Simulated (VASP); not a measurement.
# Co (P1) in VASP: single point with r2SCAN+U

Aim: the single point of Co with r2SCAN+U.

Program: VASP 6.6.1. These are calculated values, not measurements. Logs are shortened: lines on timing, memory, paths and dates and some standing lists are left out, and cuts for length are marked.

**1. The cell of the first run**

The typed cell holds 5 atoms: a = 4.873 Å, b = 4.861 Å, c = 3.933 Å, α = 89.98°, β = 90.04°, γ = 60.21°.

**2. Single point, r2SCAN+U**

The input, POSCAR:

```
Co
1.0
    2.4473600000      4.2138440000     -0.0016320000
   -2.4349240000      4.2066640000      0.0008310000
   -0.0019950000     -0.0003750000      3.9327920000
Co
5
Direct
    0.4957050000      0.4714220000      0.5425380000
    0.4953590000      0.0257290000      0.5060230000
    0.9915140000      0.4698790000      0.4813340000
    0.3487130000      0.3243530000      0.0126930000
    0.6679530000      0.6737900000      0.9903180000
```

The input, INCAR.step1:

```
  PREC = Accurate
  ENCUT = 500
  ISMEAR = 0
  SIGMA = 0.0111
  LREAL = False
  LASPH = True
  NELM = 300
  LMAXMIX = 4
  LDAU = True
  LDAUTYPE = 2
  LDAUL = 2
  LDAUU = 2.49
  LDAUJ = 0
  NBANDS = 30
  GGA = PE
  ALGO = All
  EDIFF = 1E-5
  LWAVE = True
  LCHARG = False
  GGA_COMPAT = False
  ISEARCH = 1
  KPAR = 4
```

The input, INCAR.step2:

```
  PREC = Accurate
  ENCUT = 500
  EDIFF = 1E-6
  ISMEAR = 0
  SIGMA = 0.0111
  LREAL = False
  LASPH = True
  NELM = 300
  ALGO = All
  ISIF = 2
  LWAVE = False
  LCHARG = False
  LMAXMIX = 4
  LDAU = True
  LDAUTYPE = 2
  LDAUL = 2
  LDAUU = 2.49
  LDAUJ = 0
  LDAUPRINT = 1
  METAGGA = R2SCAN
  LMIXTAU = True
  NBANDS = 30
  ISTART = 1
  GGA_COMPAT = False
  ISEARCH = 1
  KPAR = 4
```

The input, KPOINTS:

```
Automatic mesh
0
Gamma
  4 4 5
  0.5 0.5 0
```

Potentials or basis: VASP PAW PBE potentials, release 64 (Co).

On the command line:

```sh
$ cat potpaw_PBE.64/Co/POTCAR > POTCAR
$ cp INCAR.step1 INCAR
$ mpirun -np 4 vasp_std > vasp.out
$ cp INCAR.step2 INCAR
$ mpirun -np 4 vasp_std > vasp.out
```

OUTCAR:

```text
PREC = Accurate
   ENCUT = 500
   EDIFF = 1E-6
   ISMEAR = 0
   LREAL = False
   LASPH = True
   NELM = 300
   ISIF = 2
   METAGGA = R2SCAN
   ISTART = 1

 ion  position               nearest neighbor table
   1  0.496  0.471  0.543-   2 2.17   4 2.23   5 2.36   4 2.42   3 2.42   3 2.47   5 2.69   2 2.70

   2  0.495  0.026  0.506-   1 2.17   4 2.31   3 2.33   4 2.36   5 2.41   5 2.51   3 2.58   1 2.70

   3  0.992  0.470  0.481-   2 2.33   5 2.37   4 2.39   1 2.42   5 2.43   1 2.47   2 2.58   4 2.58

   4  0.349  0.324  0.013-   1 2.23   2 2.31   2 2.36   3 2.39   1 2.42   3 2.58   5 2.75   5 2.82
                             5 2.88
   5  0.668  0.674  0.990-   1 2.36   3 2.37   2 2.41   3 2.43   2 2.51   1 2.69   4 2.75   4 2.82
                             4 2.88

  LATTYP: Found a triclinic cell.
 ALAT       =     4.8822899008
 B/A-ratio  =     0.9955457439
 C/A-ratio  =     0.8055221226
 COS(alpha) =     0.0003425661
 COS(beta)  =     0.0010118891
 COS(gamma) =     0.4996839038

  Lattice vectors:

 A1 = (   4.8822840000,   0.0071800000,  -0.0024630000)
 A2 = (   2.4349240000,  -4.2066640000,  -0.0008310000)
 A3 = (   0.0019950000,   0.0003750000,  -3.9327920000)

Analysis of symmetry for initial positions (statically):
=====================================================================
 Subroutine PRICEL returns:
 Original cell was already a primitive cell.

 Routine SETGRP: Setting up the symmetry group for a
 triclinic supercell.

 Subroutine GETGRP returns: Found  1 space group operations
 (whereof  1 operations were pure point group operations)
 out of a pool of  2 trial point group operations.

The static configuration has the point symmetry C_1 .

Analysis of symmetry for dynamics (positions and initial velocities):
=====================================================================
 Subroutine PRICEL returns:
 Original cell was already a primitive cell.

 Routine SETGRP: Setting up the symmetry group for a
 triclinic supercell.

 Subroutine GETGRP returns: Found  1 space group operations
 (whereof  1 operations were pure point group operations)
 out of a pool of  2 trial point group operations.

The dynamic configuration has the point symmetry C_1 .

 Subroutine INISYM returns: Found  1 space group operations
 (whereof  1 operations are pure point group operations),
 and found     1 'primitive' translations

----------------------------------------------------------------------------------------

                                     Primitive cell

  volume of cell :      80.8409

  direct lattice vectors                    reciprocal lattice vectors
     2.447360000  4.213844000 -0.001632000     0.204648024  0.118455453  0.000115107
    -2.434924000  4.206664000  0.000831000    -0.204997309  0.119060426 -0.000092637
    -0.001995000 -0.000375000  3.932792000     0.000128239  0.000023998  0.254272350

  length of vectors
     4.872992396  4.860542931  3.932792524     0.236458287  0.237063895  0.254272384

  position of ions in fractional coordinates (direct lattice)
     0.495705000  0.471422000  0.542538000
     0.495359000  0.025729000  0.506023000
     0.991514000  0.469879000  0.481334000
     0.348713000  0.324353000  0.012693000
     0.667953000  0.673790000  0.990318000

  ion indices of the primitive-cell ions
   primitive index   ion index
                 1           1
                 2           2
                 3           3
[... 32 lines left out ...]
  0.375000  0.125000  0.000000      2.000000
 -0.375000  0.125000 -0.000000      2.000000
 -0.125000  0.125000  0.000000      2.000000
  0.125000  0.375000 -0.000000      2.000000
  0.375000  0.375000  0.000000      2.000000
[... 16 lines left out ...]
 -0.375000 -0.125000  0.200000      2.000000
 -0.125000 -0.125000  0.200000      2.000000
 [... further k-points ...]
   k-points           NKPTS =     40   k-points in BZ     NKDIM =     40   number of bands    NBANDS=     30
   number of dos      NEDOS =    301   number of ions     NIONS =      5
   total plane-waves  NPLWV =  38880
   dimension x,y,z NGX =    36 NGY =   36 NGZ =   30
   dimension x,y,z NGXF=    72 NGYF=   72 NGZF=   60
   ions per type =               5
   NGX,Y,Z   is equivalent  to a cutoff of  12.28, 12.31, 12.68 a.u.
   NGXF,Y,Z  is equivalent  to a cutoff of  24.56, 24.63, 25.36 a.u.
 SYSTEM =  unknown system
   PREC   = accura    normal or accurate (medium, high low for compatibility)
   ISTART =      1    job   : 0-new  1-cont  2-samecut
   ICHARG =      0    charge: 1-file 2-atom 10-const
   ISPIN  =      1    spin polarized calculation?
   LNONCOLLINEAR =      F non collinear calculations
   LSORBIT =      F    spin-orbit coupling
   LASPH  =      T    aspherical Exc in radial PAW
   ENCUT  =  500.0 eV  36.75 Ry    6.06 a.u.   8.88  8.86  7.17*2*pi/ulx,y,z
   NELM   =    300;   NELMIN=  2; NELMDL=  0     # of ELM steps
   EDIFF  = 0.1E-05   stopping-criterion for ELM
   LREAL  =      F    real-space projection
   EDIFFG = 0.1E-04   stopping-criterion for IOM
   NSW    =      0    number of steps for IOM
   IBRION =     -1    ionic relax: 0-MD 1-quasi-New 2-CG
   NFREE  =      0    steps in history (QN), initial steepest desc. (CG)
   ISIF   =      2    stress and relaxation
   ISYM   =      2    0-nonsym 1-usesym 2-fastsym
   POTIM  = 0.5000    time-step for ionic-motion
   TEBEG  =    0.0;   TEEND  =   0.0 temperature during run
   PSTRESS=    0.0 pullay stress
   NELECT =      45.0000    total number of electrons
   NUPDOWN=      -1.0000    fix difference up-down
   EMIN   =  10.00;   EMAX   =-10.00  energy-range for DOS
   EFERMI =   0.00;   METHOD = LEGACY
   ISMEAR =     0;   SIGMA  =   0.01  broadening in eV -4-tet -1-fermi 0-gaus
   EFERMI_NEDOS =   21; number of points for ismear=-14 and -15
   IALGO  =     58    algorithm
   IMIX   =      4    mixing-type and parameters
     AMIX     =   0.40;   BMIX     =  1.00
     AMIX_MAG =   1.60;   BMIX_MAG =  1.00
  volume/ion in A,a.u.               =      16.17       109.11
  Fermi-wavevector in a.u.,A,eV,Ry     =   1.346693  2.544881 24.675279  1.813582
  Thomas-Fermi vector in A             =   2.474504
   LORBIT       =      0    0 simple, 1 ext, 2 COOP (PROOUT), +10 PAW based schemes
 LDA+U is selected, type is set to LDAUTYPE =  2
   angular momentum for each species LDAUL =     2
   U (eV)           for each species LDAUU =   2.5
   J (eV)           for each species LDAUJ =   0.0
   METAGGA = R2SCAN    functional components
   LHFCALC =     F    Hartree Fock is set to
   AEXX    =    0.0000 exact exchange contribution
   IVDW    =     0    specifies the selected vdW correction
   LEPSILON=     F    determine dielectric tensor
   LRPA    =     F    only Hartree local field effects (RPA)
 non-spin polarized calculation
 Gauss-broadening in eV      SIGMA  =   0.01
  energy-cutoff  :      500.00
  volume of cell :       80.84
 maximum number of plane-waves:      2067
   NGX = 17   NGY = 17   NGZ = 15

atom =   1  type =  1  l = 2

 onsite density matrix

spin component  1
[... 149 lines left out ...]
  o =  0.4469  v = -0.5044  0.3530 -0.4397  0.0422 -0.6526  0.0000  0.0000  0.0000  0.0000  0.0000      0.0000  0.0000  0.0000  0.0000  0.0000  0.0000  0.0000  0.0000  0.0000  0.0000
  o =  0.4469  v =  0.0000  0.0000  0.0000  0.0000  0.0000 -0.5044  0.3530 -0.4397  0.0422 -0.6526      0.0000  0.0000  0.0000  0.0000  0.0000  0.0000  0.0000  0.0000  0.0000  0.0000
  o =  0.6261  v =  0.0192 -0.2883  0.0483 -0.9193 -0.2628  0.0000  0.0000  0.0000  0.0000  0.0000      0.0000  0.0000  0.0000  0.0000  0.0000  0.0000  0.0000  0.0000  0.0000  0.0000
  o =  0.6261  v =  0.0000  0.0000  0.0000  0.0000  0.0000  0.0192 -0.2883  0.0483 -0.9193 -0.2628      0.0000  0.0000  0.0000  0.0000  0.0000  0.0000  0.0000  0.0000  0.0000  0.0000
  o =  0.8468  v =  0.0000  0.0000  0.0000  0.0000  0.0000  0.2856  0.8824  0.0855 -0.3173  0.1785      0.0000  0.0000  0.0000  0.0000  0.0000  0.0000  0.0000  0.0000  0.0000  0.0000
  o =  0.8468  v =  0.2856  0.8824  0.0855 -0.3173  0.1785  0.0000  0.0000  0.0000  0.0000  0.0000      0.0000  0.0000  0.0000  0.0000  0.0000  0.0000  0.0000  0.0000  0.0000  0.0000
  o =  0.8484  v =  0.0000  0.0000  0.0000  0.0000  0.0000  0.0617 -0.0874 -0.8602 -0.1522  0.4748      0.0000  0.0000  0.0000  0.0000  0.0000  0.0000  0.0000  0.0000  0.0000  0.0000
  o =  0.8484  v =  0.0617 -0.0874 -0.8602 -0.1522  0.4748  0.0000  0.0000  0.0000  0.0000  0.0000      0.0000  0.0000  0.0000  0.0000  0.0000  0.0000  0.0000  0.0000  0.0000  0.0000
  o =  0.8962  v =  0.8123 -0.0776 -0.2389  0.1711 -0.4978  0.0000  0.0000  0.0000  0.0000  0.0000      0.0000  0.0000  0.0000  0.0000  0.0000  0.0000  0.0000  0.0000  0.0000  0.0000
  o =  0.8962  v =  0.0000  0.0000  0.0000  0.0000  0.0000  0.8123 -0.0776 -0.2389  0.1711 -0.4978      0.0000  0.0000  0.0000  0.0000  0.0000  0.0000  0.0000  0.0000  0.0000  0.0000

 number of electron      45.0000007 magnetization

 Free energy of the ion-electron system (eV)
  ---------------------------------------------------
  ext. energy  EPLUGINS =         0.00000000
  ---------------------------------------------------
  free energy    TOTEN  =       -46.56471508 eV

  energy without entropy =      -46.56432179  energy(sigma->0) =      -46.56451843

 E-fermi :   4.6696     XC(G=0): -11.4542

 val. band max:        4.6674255930   @ k =   0.1250   0.1250   0.0000
 cond. band min:       4.6723372768   @ k =  -0.3750  -0.1250   0.4000
 fundamental gap:      0.0049116839
 Fermi energy:         4.6695743695

 k-point     1 :       0.1250    0.1250    0.0000
  band No.  band energies     occupation
      1      -2.1221      2.00000
      2       0.5482      2.00000
      3       1.5392      2.00000
      4       1.6719      2.00000
      5       1.8217      2.00000
      6       1.9573      2.00000
[... 781 lines left out ...]
     29       8.6152      0.00000
     30       8.8414      0.00000

 [... further k-points ...]

------------------------ aborting loop because EDIFF is reached ----------------------------------------

  FORCE on cell =-STRESS in cart. coord.  units (eV):
  Direction    XX          YY          ZZ          XY          YZ          ZX
  --------------------------------------------------------------------------------------
  -------------------------------------------------------------------------------------
  Total       -8.3803816     -7.2661312     -7.4071029     -0.9661818     -0.1309040      0.1112571
  in kB     -166.0898617   -144.0066553   -146.8005569    -19.1486512     -2.5943727      2.2049916
  external PRESSURE =    -152.2990246 kB  Pullay stress =       0.0000000 kB

 VOLUME and BASIS-vectors are now :
 -----------------------------------------------------------------------------
  energy-cutoff  :      500.00
  volume of cell :       80.84
      direct lattice vectors                 reciprocal lattice vectors
     2.447360000  4.213844000 -0.001632000     0.204648024  0.118455453  0.000115107
    -2.434924000  4.206664000  0.000831000    -0.204997309  0.119060426 -0.000092637
    -0.001995000 -0.000375000  3.932792000     0.000128239  0.000023998  0.254272350

 POSITION                                       TOTAL-FORCE (eV/Angst)
 -----------------------------------------------------------------------------------
      0.06421      4.07173      2.13327         0.015112      1.375606     -0.458441
      1.14866      2.19541      1.98930         0.531725     -0.385990     -0.051074
      1.28151      6.15453      1.89176        -0.258145     -0.342943      0.214582
      0.06363      2.83386      0.04962        -0.247867     -0.377386      0.013905
     -0.00788      5.64869      3.89418        -0.040825     -0.269287      0.281028
 -----------------------------------------------------------------------------------
    total drift:                                0.001647      0.002226     -0.000058

  FREE ENERGIE OF THE ION-ELECTRON SYSTEM (eV)
  ---------------------------------------------------
  free  energy   TOTEN  =       -46.5647150825 eV

  energy  without entropy=      -46.5643208762  energy(sigma->0) =      -46.56451798
```

Wall time 19 min (4 MPI ranks of Intel Xeon 6975P-C (Granite Rapids), shared host); peak memory 0.31 GiB.

Results:

```yaml
Free_energy: -46.5647 eV
Pressure: -15.2 GPa
Largest_force: 1.450 eV/Å
Band_gap_on_the_k_mesh: zero (an odd number of electrons rules out a gap without spin polarisation)
```

Forces on the atoms (eV/Å):
```
Co   0.015  1.376 -0.458
Co   0.532 -0.386 -0.051
Co  -0.258 -0.343  0.215
Co  -0.248 -0.377  0.014
Co  -0.041 -0.269  0.281
```

Eigenvalues of the final occupation matrices:
| site | spin | trace | eigenvalues |
| --- | --- | --- | --- |
| site 1 d | 1 | 3.71 | 0.57 0.59 0.76 0.87 0.90 |
| site 1 d | 2 | 3.71 | 0.57 0.59 0.76 0.87 0.90 |
| site 2 d | 1 | 3.72 | 0.57 0.66 0.74 0.85 0.90 |
| site 2 d | 2 | 3.72 | 0.57 0.66 0.74 0.85 0.90 |
| site 3 d | 1 | 3.70 | 0.57 0.64 0.73 0.87 0.89 |
| site 3 d | 2 | 3.70 | 0.57 0.64 0.73 0.87 0.89 |
| site 4 d | 1 | 3.69 | 0.52 0.64 0.80 0.84 0.88 |
| site 4 d | 2 | 3.69 | 0.52 0.64 0.80 0.84 0.88 |
| site 5 d | 1 | 3.66 | 0.45 0.63 0.85 0.85 0.90 |
| site 5 d | 2 | 3.66 | 0.45 0.63 0.85 0.85 0.90 |

Caveat: the k points lie up to 0.37 Å⁻¹ apart, too coarse for converged energies and pressures of a metal; the PAW data sets were made with another functional, which shifts forces and pressure a little; the run has no spin polarisation; U without spin polarisation on a metal has little footing; the U is typed as a test and isn't derived for this compound.
